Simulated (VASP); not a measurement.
Set up this calculation in VASP 6.6.1, as the native input.

* Task: G0W0 quasiparticle levels
* Functional: PBE
* Potentials or basis: VASP PAW PBE potentials, release 64 (B_GW, As_GW)
* Cutoff: 500 eV
* k mesh: 6 × 6 × 6
* Occupations: gaussian, width 0.01 eV
* Spin: no spin polarisation
* Dipole correction: no
* GW scheme: G0W0
* GW iterations: 1
* Cutoff of the response function: 150
* Frequency points: 96
* Empty bands: 117
* Further INCAR settings: ALGO = EVGW0; EDIFF = 1e-08; NBANDS = 121

Crystal: BAs.

```
B As
1.0
     0.00000    2.43970    2.36980
     2.43970    0.00000    2.36980
     2.43970    2.43970    0.00000
B As
1 1
Direct
  0.00000 0.00000 0.00000
  0.25000 0.25000 0.25000
```

These files were run (other wordings do the same):

POSCAR

```
BAs
1.0
    0.0000000000      2.4397049562      2.3697994758
    2.4397049562      0.0000000000      2.3697994758
    2.4397049562      2.4397049562      0.0000000000
B As
1 1
Direct
    0.0000000000      0.0000000000      0.0000000000
    0.2500000000      0.2500000000      0.2500000000
```

INCAR.step1

```
SYSTEM = BAs
  ALGO = Normal
  EDIFF = 1E-8
  ENCUT = 500
  GGA = PE
  ISMEAR = 0
  LASPH = .True.
  LCHARG = .False.
  LREAL = .False.
  LWAVE = .True.
  NELM = 60
  PREC = Accurate
  SIGMA = 0.01
```

INCAR.step2

```
SYSTEM = BAs
  ALGO = Exact
  EDIFF = 1E-8
  ENCUT = 500
  GGA = PE
  ISMEAR = 0
  ISTART = 1
  LASPH = .True.
  LCHARG = .False.
  LOPTICS = .True.
  LREAL = .False.
  LWAVE = .True.
  NBANDS = 121
  NELM = 1
  PREC = Accurate
  SIGMA = 0.01
```

INCAR.step3

```
SYSTEM = BAs
  ALGO = EVGW0
  EDIFF = 1E-8
  ENCUT = 500
  ENCUTGW = 150.0
  GGA = PE
  ISMEAR = 0
  ISTART = 1
  LASPH = .True.
  LCHARG = .False.
  LREAL = .False.
  LWAVE = .False.
  NBANDS = 121
  NBANDSGW = 12
  NELMGW = 1
  NOMEGA = 96
  OMEGAMAX = 30
  PREC = Accurate
  PRECFOCK = Fast
  SIGMA = 0.01
```

KPOINTS

```
k-points
0
Gamma
  6 6 6
  0 0 0
```

Potentials or basis: VASP PAW PBE potentials, release 64 (B_GW, As_GW).

Run with:

```bash
$ cat potpaw_PBE.64/B_GW/POTCAR potpaw_PBE.64/As_GW/POTCAR > POTCAR
$ cp INCAR.step1 INCAR
$ mpirun -np 1 vasp_std > vasp.out
$ cp INCAR.step2 INCAR
$ mpirun -np 1 vasp_std > vasp.out
$ cp INCAR.step3 INCAR
$ mpirun -np 1 vasp_std > vasp.out
```

It gave:

| Quantity | Value |
| --- | --- |
| Quasiparticle gap | 1.48 eV |
| Least direct quasiparticle gap | 3.75 eV |
| Band gap of the starting levels on the mesh | 0.88 eV |
| Least direct gap of the starting levels on the mesh | 2.93 eV |

Caveat: the k points lie up to 0.38 Å⁻¹ apart; bands, screening cutoff and mesh are small and nothing is extrapolated, so the quasiparticle values aren't converged.

Run time: 18 min on 1 thread of Intel Xeon 8259CL (shared host), peak memory 0.65 GiB.
